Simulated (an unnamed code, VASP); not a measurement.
## Two plane-wave programs on C

```
CELL_PARAMETERS angstrom
3.44461 0.00000 0.00000
0.00000 3.44461 0.00000
0.00000 0.00000 4.41957
ATOMIC_POSITIONS crystal
C 0.00000 0.30091 0.00000
C 0.69909 0.00000 0.00000
C 0.30091 0.00000 0.00000
C 0.00000 0.69909 0.00000
```

Change from the starting cell: the structure that the rattled cell fell into.

Alike in both runs: task relaxation of cell and atoms; functional PBE; k mesh 14 × 14 × 10; occupations gaussian, width 0.1 eV; no spin polarisation.

```csv
,VASP,unnamed code
version,VASP 6.6.1,unnamed code
potentials or method,"VASP PAW PBE potentials, release 64 (C)","scalar-relativistic, plane waves, PAW"
plane-wave cutoff (eV),600,420
valence electrons in the cell,16,16
```

VASP gave:

| Quantity | Value |
| --- | --- |
| gap on the k mesh at the Fermi level, each at its own relaxed structure (eV) | none |
| relaxed volume (Å³/atom) | 12.17 |
| relaxed length of the cell vector where the two differ most in proportion (Å) | 4.104 |

Problem. Which values does the unnamed code return?

Solution. gap on the k mesh at the Fermi level, each at its own relaxed structure (eV): none; relaxed volume (Å³/atom): 13.11; relaxed length of the cell vector where the two differ most in proportion (Å): 4.420.

A gap of «none» marks a metal or a gap that the smearing closes. One of these differences is far larger than is usual between the two programs; its cause wasn't traced.

How long it took:

|  | VASP | unnamed code |
| --- | --- | --- |
| wall time | not given | 15 s |
| run on | 1 core | 1 thread |
| processor | Intel Xeon Platinum 8488C (Sapphire Rapids) | Arm Neoverse V2 |
| launch command | `mpirun -np 1 vasp_std > vasp.out` | `dft run input.yaml --threads 1 --pin off --max-ram 2560MiB --backend cpu --events-out ev --progress --plain --runs-dir out` |

Each time is that of a single run on a host shared with other jobs, which can slow it. The unnamed code's time covers its whole relaxation, of 2 steps. The unnamed code was a development build. These times show the scale of the cost.
